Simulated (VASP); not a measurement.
# C (R-3m) in VASP: notebook

Aim: see how the results for C move with the level of theory and the settings. Levels: BLYP+D3(BJ), r2SCAN+D4. Tasks: single point.

All numbers are computed with VASP 6.6.1; they aren't measurements. Logs are shortened: lines on timing, memory, paths and dates and some standing lists are left out, and cuts for length are marked.

## Step 1: The cell of the first run

The structure is trigonal, space group R-3m (No. 166). The conventional cell has a = 2.470 Å, b = 2.470 Å, c = 20.025 Å, α = 90.00°, β = 90.00°, γ = 120.00°. Within 1.9 Å of C (site symmetry 3m) lie 3 C at 1.43 Å. Within 1.9 Å of C (site symmetry 3m) lie 3 C at 1.43 Å.

## Step 2: Single point, BLYP+D3(BJ)

INCAR reads:

```
SYSTEM = C
PREC = Accurate
ENCUT = 520
EDIFF = 1E-6
ISMEAR = 1
SIGMA = 0.0486
LREAL = .False.
LASPH = .True.
NELM = 100
ALGO = Normal
ISIF = 2
LWAVE = .False.
LCHARG = .False.
GGA = B5
ALDAX = 1.0
AGGAX = 1.0
AGGAC = 1.0
ALDAC = 0.0
IVDW = 12
VDW_S6 = 1.0
VDW_S8 = 2.6996
VDW_A1 = 0.4298
VDW_A2 = 4.2359
NBANDS = 16
```

KPOINTS reads:

```
regular mesh
0
Gamma
  12 12 12
  0 0 0
```

POSCAR reads:

```
C
1.0
    1.2349277522      0.7129858702      6.6750794794
   -1.2349277522      0.7129858702      6.6750794794
    0.0000000000     -1.4259717404      6.6750794794
C
4
Direct
    0.9182985387      0.9182985387      0.9182985387
    0.2515881272      0.2515881272      0.2515881272
    0.7484118728      0.7484118728      0.7484118728
    0.0817014613      0.0817014613      0.0817014613
```

Potentials or basis: VASP PAW PBE potentials, release 64 (C).

Started as:

```
$ cat potpaw_PBE.64/C/POTCAR > POTCAR
$ mpirun -np 1 vasp_std > vasp.out
```

OUTCAR:

```text
SYSTEM = C
   PREC = Accurate
   ENCUT = 520
   EDIFF = 1E-6
   ISMEAR = 1
   LREAL = .False.
   LASPH = .True.
   NELM = 100
   ISIF = 2
   GGA = B5
   IVDW = 12
 IVDW          = 12

 ion  position               nearest neighbor table
   1  0.918  0.918  0.918-   2 1.43   2 1.43   2 1.43
   2  0.252  0.252  0.252-   1 1.43   1 1.43   1 1.43
   3  0.748  0.748  0.748-   4 1.43   4 1.43   4 1.43
   4  0.082  0.082  0.082-   3 1.43   3 1.43   3 1.43

  LATTYP: Found a trigonal (rhomboedric) cell.
 ALAT       =     6.8256927458
 COS(alpha) =     0.9345334240

  Lattice vectors:

 A1 = (   1.2349277522,   0.7129858702,   6.6750794794)
 A2 = (  -1.2349277522,   0.7129858702,   6.6750794794)
 A3 = (   0.0000000000,  -1.4259717404,   6.6750794794)

Analysis of symmetry for initial positions (statically):
=====================================================================
 Subroutine PRICEL returns:
 Original cell was already a primitive cell.

 Routine SETGRP: Setting up the symmetry group for a
 trigonal (rhombohedral) supercell.

 Subroutine GETGRP returns: Found 12 space group operations
 (whereof 12 operations were pure point group operations)
 out of a pool of 12 trial point group operations.

The static configuration has the point symmetry D_3d.

Analysis of symmetry for dynamics (positions and initial velocities):
=====================================================================
 Subroutine PRICEL returns:
 Original cell was already a primitive cell.

 Routine SETGRP: Setting up the symmetry group for a
 trigonal (rhombohedral) supercell.

 Subroutine GETGRP returns: Found 12 space group operations
 (whereof 12 operations were pure point group operations)
 out of a pool of 12 trial point group operations.

The dynamic configuration has the point symmetry D_3d.

 Subroutine INISYM returns: Found 12 space group operations
 (whereof 12 operations are pure point group operations),
 and found     1 'primitive' translations

----------------------------------------------------------------------------------------

                                     Primitive cell

  volume of cell :      35.2639

  direct lattice vectors                    reciprocal lattice vectors
     1.234927752  0.712985870  6.675079479     0.404881985  0.233758723  0.049936983
    -1.234927752  0.712985870  6.675079479    -0.404881985  0.233758723  0.049936983
     0.000000000 -1.425971740  6.675079479     0.000000000 -0.467517446  0.049936983

  length of vectors
     6.825692746  6.825692746  6.825692746     0.470176844  0.470176844  0.470176844

  position of ions in fractional coordinates (direct lattice)
     0.918298539  0.918298539  0.918298539
     0.251588127  0.251588127  0.251588127
     0.748411873  0.748411873  0.748411873
     0.081701461  0.081701461  0.081701461

  ion indices of the primitive-cell ions
   primitive index   ion index
                 1           1
                 2           2
                 3           3
                 4           4

----------------------------------------------------------------------------------------

 KPOINTS: regular mesh

Automatic generation of k-mesh.
 Grid dimensions read from file:
 generate k-points for:   12   12   12

 Generating k-lattice:

  Cartesian coordinates                     Fractional coordinates (reciprocal lattice)
     0.033740165  0.019479894  0.004161415     0.083333333 -0.000000000  0.000000000
    -0.033740165  0.019479894  0.004161415    -0.000000000  0.083333333  0.000000000
     0.000000000 -0.038959787  0.004161415     0.000000000  0.000000000  0.083333333

  Length of vectors
     0.039181404  0.039181404  0.039181404

  Shift w.r.t. Gamma in fractional coordinates (k-lattice)
     0.000000000  0.000000000  0.000000000

 Subroutine IBZKPT returns following result:
 ===========================================

 Found    189 irreducible k-points:

 Following reciprocal coordinates:
            Coordinates               Weight
  0.000000  0.000000  0.000000      1.000000
  0.083333  0.000000 -0.000000      6.000000
  0.166667  0.000000 -0.000000      6.000000
  0.250000  0.000000  0.000000      6.000000
  0.333333 -0.000000 -0.000000      6.000000
  0.416667  0.000000 -0.000000      6.000000
[... 16 lines left out ...]
  0.500000  0.166667 -0.000000     12.000000
 -0.416667  0.166667 -0.000000     12.000000
 [... further k-points ...]
   k-points           NKPTS =    189   k-points in BZ     NKDIM =    189   number of bands    NBANDS=     16
   number of dos      NEDOS =    301   number of ions     NIONS =      4
   total plane-waves  NPLWV = 157464
   dimension x,y,z NGX =    54 NGY =   54 NGZ =   54
   dimension x,y,z NGXF=   108 NGYF=  108 NGZF=  108
   ions per type =               4
   NGX,Y,Z   is equivalent  to a cutoff of  13.15, 13.15, 13.15 a.u.
   NGXF,Y,Z  is equivalent  to a cutoff of  26.30, 26.30, 26.30 a.u.
 SYSTEM =  C
   PREC   = accura    normal or accurate (medium, high low for compatibility)
   ISTART =      0    job   : 0-new  1-cont  2-samecut
   ICHARG =      2    charge: 1-file 2-atom 10-const
   ISPIN  =      1    spin polarized calculation?
   LNONCOLLINEAR =      F non collinear calculations
   LSORBIT =      F    spin-orbit coupling
   LASPH  =      T    aspherical Exc in radial PAW
   ENCUT  =  520.0 eV  38.22 Ry    6.18 a.u.  12.69 12.69 12.69*2*pi/ulx,y,z
   NELM   =    100;   NELMIN=  2; NELMDL= -5     # of ELM steps
   EDIFF  = 0.1E-05   stopping-criterion for ELM
   LREAL  =      F    real-space projection
   EDIFFG = 0.1E-04   stopping-criterion for IOM
   NSW    =      0    number of steps for IOM
   IBRION =     -1    ionic relax: 0-MD 1-quasi-New 2-CG
   NFREE  =      0    steps in history (QN), initial steepest desc. (CG)
   ISIF   =      2    stress and relaxation
   ISYM   =      2    0-nonsym 1-usesym 2-fastsym
   POTIM  = 0.5000    time-step for ionic-motion
   TEBEG  =    0.0;   TEEND  =   0.0 temperature during run
   PSTRESS=    0.0 pullay stress
   NELECT =      16.0000    total number of electrons
   NUPDOWN=      -1.0000    fix difference up-down
   EMIN   =  10.00;   EMAX   =-10.00  energy-range for DOS
   EFERMI =   0.00;   METHOD = LEGACY
   ISMEAR =     1;   SIGMA  =   0.05  broadening in eV -4-tet -1-fermi 0-gaus
   EFERMI_NEDOS =   21; number of points for ismear=-14 and -15
   IALGO  =     38    algorithm
   IMIX   =      4    mixing-type and parameters
     AMIX     =   0.40;   BMIX     =  1.00
     AMIX_MAG =   1.60;   BMIX_MAG =  1.00
  volume/ion in A,a.u.               =       8.82        59.49
  Fermi-wavevector in a.u.,A,eV,Ry     =   1.257973  2.377225 21.531178  1.582497
  Thomas-Fermi vector in A             =   2.391606
   LORBIT       =      0    0 simple, 1 ext, 2 COOP (PROOUT), +10 PAW based schemes
   GGA     = B5    functional components
   LHFCALC =     F    Hartree Fock is set to
   AEXX    =    0.0000 exact exchange contribution
   IVDW    =    12    specifies the selected vdW correction
   LEPSILON=     F    determine dielectric tensor
   LRPA    =     F    only Hartree local field effects (RPA)
 non-spin polarized calculation
 Methfessel and Paxton  Order N= 1 SIGMA  =   0.05
  energy-cutoff  :      520.00
  volume of cell :       35.26
 maximum number of plane-waves:       965
 NGX is ok and might be reduce to    54

 number of electron      15.9999999 magnetization

 Free energy of the ion-electron system (eV)
  ---------------------------------------------------
  ext. energy  EPLUGINS =         0.00000000
  ---------------------------------------------------
  free energy    TOTEN  =       -34.52938932 eV

  energy without entropy =      -34.52942846  energy(sigma->0) =      -34.52940237

 E-fermi :   4.9531     XC(G=0):  -9.8544

 val. band max:        4.9123490343   @ k =  -0.3333   0.3333   0.0000
 cond. band min:       5.2546482987   @ k =  -0.3333   0.3333   0.0000
 fundamental gap:      0.3422992644
 Fermi energy:         4.9530843106

 k-point     1 :       0.0000    0.0000    0.0000
  band No.  band energies     occupation
      1     -14.4446      2.00000
      2     -14.1262      2.00000
      3      -3.3795      2.00000
      4      -1.3415      2.00000
      5       1.9190      2.00000
      6       1.9190      2.00000
[... 8 lines left out ...]
     15      16.3140      0.00000
     16      16.3738      0.00000

 k-point     2 :       0.0833    0.0000   -0.0000
  band No.  band energies     occupation
      1     -14.2801      2.00000
      2     -13.9661      2.00000
      3      -3.1769      2.00000
      4      -1.1598      2.00000
      5       1.2812      2.00000
      6       1.2999      2.00000
[... 8 lines left out ...]
     15      15.8447      0.00000
     16      15.9778      0.00000

 k-point     3 :       0.1667    0.0000   -0.0000
  band No.  band energies     occupation
      1     -13.7885      2.00000
      2     -13.4873      2.00000
      3      -2.5739      2.00000
      4      -0.6209      2.00000
      5      -0.3251      2.00000
      6      -0.2817      2.00000
[... 8 lines left out ...]
     15      15.9290      0.00000
     16      16.3502      0.00000

 k-point     4 :       0.2500    0.0000    0.0000
  band No.  band energies     occupation
      1     -12.9764      2.00000
      2     -12.6957      2.00000
      3      -2.3935      2.00000
      4      -2.3189      2.00000
      5      -1.5876      2.00000
      6      -0.0366      2.00000
[... 8 lines left out ...]
     15      18.3955      0.00000
     16      18.4228      0.00000
[... 324 lines left out ...]
 k-point    22 :       0.4167    0.1667    0.0000
  band No.  band energies     occupation
      1     -11.3734      2.00000
      2     -11.1587      2.00000
      3      -4.4475      2.00000
      4      -4.3417      2.00000
      5      -2.3844      2.00000
      6      -2.3693      2.00000
[... 8 lines left out ...]
     15      17.6575      0.00000
     16      18.3588      0.00000

 k-point    23 :       0.5000    0.1667   -0.0000
  band No.  band energies     occupation
      1     -10.0006      2.00000
      2      -9.8192      2.00000
      3      -6.3418      2.00000
      4      -6.1912      2.00000
      5      -2.9571      2.00000
      6      -2.9347      2.00000
[... 8 lines left out ...]
     15      18.2382      0.00000
     16      19.7732      0.00000

 k-point    24 :      -0.4167    0.1667   -0.0000
  band No.  band energies     occupation
      1      -8.7903      2.00000
      2      -8.6335      2.00000
      3      -7.7185      2.00000
      4      -7.5979      2.00000
      5      -3.1435      2.00000
      6      -3.1139      2.00000
[... 8 lines left out ...]
     15      17.3828      0.00000
     16      19.6773      0.00000

 [... further k-points ...]

------------------------ aborting loop because EDIFF is reached ----------------------------------------

 Edisp (eV)   -1.19252

 E8    (eV) :    -0.7027

  FORCE on cell =-STRESS in cart. coord.  units (eV):
  Direction    XX          YY          ZZ          XY          YZ          ZX
  --------------------------------------------------------------------------------------
  -------------------------------------------------------------------------------------
  Total       0.12376     0.12376    -0.02172     0.00000     0.00000     0.00000
  in kB       5.62311     5.62311    -0.98667     0.00000     0.00000     0.00000
  external pressure =        3.42 kB  Pullay stress =        0.00 kB

 VOLUME and BASIS-vectors are now :
 -----------------------------------------------------------------------------
  energy-cutoff  :      520.00
  volume of cell :       35.26
      direct lattice vectors                 reciprocal lattice vectors
     1.234927752  0.712985870  6.675079479     0.404881985  0.233758723  0.049936983
    -1.234927752  0.712985870  6.675079479    -0.404881985  0.233758723  0.049936983
     0.000000000 -1.425971740  6.675079479     0.000000000 -0.467517446  0.049936983

 POSITION                                       TOTAL-FORCE (eV/Angst)
 -----------------------------------------------------------------------------------
      0.00000      0.00000     18.38915         0.000000     -0.000000     -0.000880
      0.00000      0.00000      5.03811         0.000000     -0.000000      0.000569
      0.00000      0.00000     14.98713         0.000000     -0.000000     -0.000569
      0.00000      0.00000      1.63609         0.000000      0.000000      0.000880
 -----------------------------------------------------------------------------------
    total drift:                                0.000000      0.000000     -0.000000

  FREE ENERGIE OF THE ION-ELECTRON SYSTEM (eV)
  ---------------------------------------------------
  free  energy   TOTEN  =       -35.7219086094 eV

  energy  without entropy=      -35.7219477463  energy(sigma->0) =      -35.72192166
```

Run time: 6.4 min. Hardware: 1 thread of AMD EPYC 9R45 (Zen 5), shared host; peak memory 0.37 GiB.

What came out:

| Item | Value |
| --- | --- |
| Free energy | -35.7219 eV |
| Pressure | 0.3 GPa |
| Dispersion energy per atom | -0.298 eV |

Caveat: the PAW data sets were made with another functional, which shifts forces and pressure a little.

## Step 3: Single point, r2SCAN+D4

This run uses another cell than the first one, of 8.98 Å³/atom.

POSCAR reads:

```
C
1.0
    1.2265568337      0.7081529181      6.8960049379
   -1.2265568337      0.7081529181      6.8960049379
    0.0000000000     -1.4163058363      6.8960049379
C
4
Direct
    0.9182892706      0.9182892706      0.9182892706
    0.2516114220      0.2516114220      0.2516114220
    0.7483885780      0.7483885780      0.7483885780
    0.0817107294      0.0817107294      0.0817107294
```

INCAR.step1 reads:

```
  PREC = Accurate
  ENCUT = 520
  ISMEAR = 1
  SIGMA = 0.042
  LREAL = False
  LASPH = True
  NELM = 60
  NBANDS = 16
  GGA = PE
  ALGO = Normal
  EDIFF = 1E-4
  LWAVE = True
  LCHARG = False
```

INCAR.step2 reads:

```
  PREC = Accurate
  ENCUT = 520
  EDIFF = 1E-6
  ISMEAR = 1
  SIGMA = 0.042
  LREAL = False
  LASPH = True
  NELM = 60
  ALGO = Normal
  ISIF = 2
  LWAVE = False
  LCHARG = True
  METAGGA = R2SCAN
  LMIXTAU = True
  IVDW = 13
  VDW_S6 = 1.0
  VDW_S8 = 0.6018749
  VDW_A1 = 0.51559235
  VDW_A2 = 5.77342911
  LELF = True
  LVHAR = True
  NBANDS = 16
  ISTART = 1
```

KPOINTS reads:

```
regular mesh
0
Gamma
  12 12 12
```

Potentials or basis: VASP PAW PBE potentials, release 64 (C).

Started as:

```
$ cat potpaw_PBE.64/C/POTCAR > POTCAR
$ cp INCAR.step1 INCAR
$ mpirun -np 1 vasp_std > vasp.out
$ cp INCAR.step2 INCAR
$ mpirun -np 1 vasp_std > vasp.out
```

It took 27 min on 1 thread of AMD EPYC 9R45 (Zen 5), shared host; peak memory 0.41 GiB.

Results (log left out):

```
Free energy                : -40.0281 eV
Pressure                   : 0.7 GPa
Dispersion energy per atom : -0.075 eV
```

Forces in eV/Å, atoms in the order of the input:
```
C    0.000  0.000  0.002
C    0.000  0.000  0.002
C    0.000  0.000 -0.002
C    0.000  0.000 -0.002
```

Stress tensor (GPa, compression positive):
```
 1.10  0.00  0.00
 0.00  1.10  0.00
 0.00  0.00 -0.13
```

Caveat: the PAW data sets were made with another functional, which shifts forces and pressure a little.
